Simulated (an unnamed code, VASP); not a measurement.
**Two plane-wave programs on NiO2**

The input INCAR:

```
  PREC = Accurate
  ENCUT = 520
  EDIFF = 1E-6
  ISMEAR = -1
  SIGMA = 0.05
  LREAL = F
  LASPH = T
  NELM = 150
  ALGO = Normal
  ISIF = 2
  LWAVE = F
  LCHARG = F
  ISPIN = 2
  MAGMOM = 1 0 0
  LORBIT = 11
  LMAXMIX = 4
  GGA = PS
  NBANDS = 22
```

File KPOINTS:

```
Automatic mesh
0
Gamma
  11 11 6
```

The input POSCAR:

```
NiO2
1.0
    2.8173173844      0.0000000000      0.0000000000
   -1.4086586922      2.4398684255      0.0000000000
    0.0000000000      0.0000000000      4.6488584807
Ni O
1 2
Direct
    0.0000000000      0.0000000000      0.5000000000
    0.3333333333      0.6666666667      0.2939610000
    0.6666666667      0.3333333333      0.7060390000
```

File input.yaml:

```yaml
crystal:
  lattice:
    - [2.8173173844, 0.0, 0.0]
    - [-1.4086586922, 2.4398684255, 0.0]
    - [0.0, 0.0, 4.6488584807]
  atoms:
    - { symbol: Ni, position: [0.0, 0.0, 0.5], spin: 1.0 }
    - { symbol: O, position: [0.3333333333, 0.6666666667, 0.293961] }
    - { symbol: O, position: [0.6666666667, 0.3333333333, 0.706039] }
hamiltonian:
  xc: pbesol
  pseudopotentials: { kind: paw }
magnetization:
  spin_polarized: true
kpoints:
  mp_grid: { grid: [11, 11, 6] }
scf:
  occupations: { method: fermi_dirac, width: 0.05 }
output:
  forces: true
  stress: true
  eigenvalues: true
```

Alike in both runs: task single point; functional PBEsol; k mesh 11 × 11 × 6; occupations fermi-dirac, width 0.05 eV; collinear spin.

|  | VASP | unnamed code |
| --- | --- | --- |
| version | VASP 6.6.1 | unnamed code |
| potentials or method | VASP PAW PBE potentials, release 64 (Ni, O) | unnamed-code PAW |
| plane-wave cutoff (eV) | 520 | 420 |
| valence electrons in the cell | 22 | 30 |

The unnamed code gave:

| Item | Value |
| --- | --- |
| gap on the k mesh at the Fermi level (eV) | 0.87 |
| least direct gap on the mesh (eV) | 1.12 |
| pressure (GPa) | -8.0 |
| traceless stress, the component that is largest in VASP (GPa) | 1.45 |
| rms of the force components (eV/Å) | 0.340 |
| net moment per atom (μB) | 0.00 |

Problem. What did VASP give for the same quantities?

Solution. gap on the k mesh at the Fermi level (eV): 0.84; least direct gap on the mesh (eV): 1.09; pressure (GPa): -7.3; traceless stress, the component that is largest in VASP (GPa): 1.18; rms of the force components (eV/Å): 0.310; net moment per atom (μB): 0.00.

VASP's potentials were made for PBE, not for PBEsol. Atom by atom the forces differ by 0.030 eV/Å (rms over components). VASP's potentials hold 22 valence electrons a cell and the unnamed code's 30, so a difference there can come from the potentials and not from the codes.

Noted on the unnamed code's run: odd divisions of the mesh miss points on the zone boundary, where band edges often lie, so the gap on the mesh can be too wide.

Run times:

- unnamed code: 6.7 s of wall time on 1 thread of an Intel Xeon at 2.3 GHz, started by `dft run input.yaml --threads 1 --pin off --max-ram 3584MiB --backend cpu --events-out ev --progress --plain --runs-dir out`.

Each run was timed once on a host shared with other jobs, which can slow it. A run may also have computed things that aren't shown. The unnamed code was a development build. These times show the scale of the cost.
